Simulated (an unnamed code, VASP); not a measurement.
SiO2 in VASP and in the unnamed code

```
Si O
1.0
    -2.51337    2.51337    3.68939
     2.51337   -2.51337    3.68939
     2.51337    2.51337   -3.68939
Si O
2 4
Direct
  0.00000 0.00000 0.00000
  0.75000 0.25000 0.50000
  0.97614 0.72878 0.88573
  0.37500 0.21701 0.34201
  0.78299 0.12500 0.15799
  0.87500 0.03299 0.65799
```

Alike in both runs: task single point; functional PBE; k mesh 6 × 6 × 6; occupations gaussian, width 0.05 eV; no spin polarisation.

```csv
,VASP,unnamed code
version,VASP 6.6.1,unnamed code
potentials or method,"VASP PAW PBE potentials, release 64 (Si, O)","scalar-relativistic, plane waves, PAW"
plane-wave cutoff (eV),600,420
valence electrons in the cell,32,32
```

```csv
,VASP,unnamed code,unnamed code less VASP
gap on the k mesh at the Fermi level (eV),5.08,5.09,+0.009
least direct gap on the mesh (eV),5.08,5.09,+0.009
rms of the force components (eV/Å),17.250,18.769,+1.5186
```

Atom by atom the forces differ by 1.529 eV/Å (rms over components).

How long it took:

|  | VASP | unnamed code |
| --- | --- | --- |
| wall time | not given | 18 s |
| run on | 1 core | 1 thread |
| processor | virtual AMD Turin | Arm Neoverse V2 |
| launch command | `mpirun -np 1 vasp_std > vasp.out` | `dft run input.yaml --threads 1 --pin off --max-ram 2560MiB --backend cpu --events-out ev --progress --plain --runs-dir out` |

Each time is that of a single run on a shared host, so it is rough. A time includes anything else that the run computed. The unnamed code was a development build.
